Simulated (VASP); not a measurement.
The system is AgCl.

```
Ag Cl
1.0
     0.00000    2.99326    2.99326
     2.99326    0.00000    2.99326
     2.99326    2.99326    0.00000
Ag Cl
1 1
Direct
  0.00000 0.00000 0.00000
  0.25000 0.25000 0.25000
```

- Program: VASP 6.6.1
- Task: relaxation of cell and atoms
- Functional: HSE06
- Potentials or basis: VASP PAW PBE potentials, release 64 (Ag, Cl)
- Cutoff: 600 eV
- k mesh: 4 × 4 × 4
- Occupations: fermi-dirac, width 0.02 eV
- Spin: no spin polarisation

At the start: pressure 1.0 GPa; volume 26.82 Å³/atom.

Question: Where does the relaxation end?

Answer: Over 3 steps the energy falls by 2.6 meV/atom and the volume is 27.65 Å³/atom (+3.1 %); space group F-43m (No. 216, to 0.1 Å) before and after.

The path:
| step | energy change (eV) | largest force (eV/Å) | pressure (GPa) | volume (Å³) |
| --- | --- | --- | --- | --- |
| 1 | 0.0000 | 0.0000 | 0.99 | 53.64 |
| 2 | -0.0050 | 0.0000 | 0.22 | 54.94 |
| 3 | -0.0053 | 0.0000 | 0.01 | 55.30 |

Final structure:
```xyz
2
Lattice="0.0000 3.0238 3.0238 3.0238 0.0000 3.0238 3.0238 3.0238 0.0000" Properties=species:S:1:pos:R:3 pbc="T T T"
Ag    0.0000    0.0000    0.0000
Cl    1.5119    1.5119    1.5119
```

Caveat: the k points lie up to 0.45 Å⁻¹ apart in the final cell; the structure was generated, so it needn't be the stable form of AgCl; the PAW data sets were made with another functional, which shifts forces and pressure a little.

The HSE06 cell relaxation behind this (2 atoms in its input) took 49 min of wall time on one MPI rank of Intel Xeon 8259CL. Launch command: `mpirun -np 1 vasp_std > vasp.out`. The host was shared with other jobs, which can slow a run.
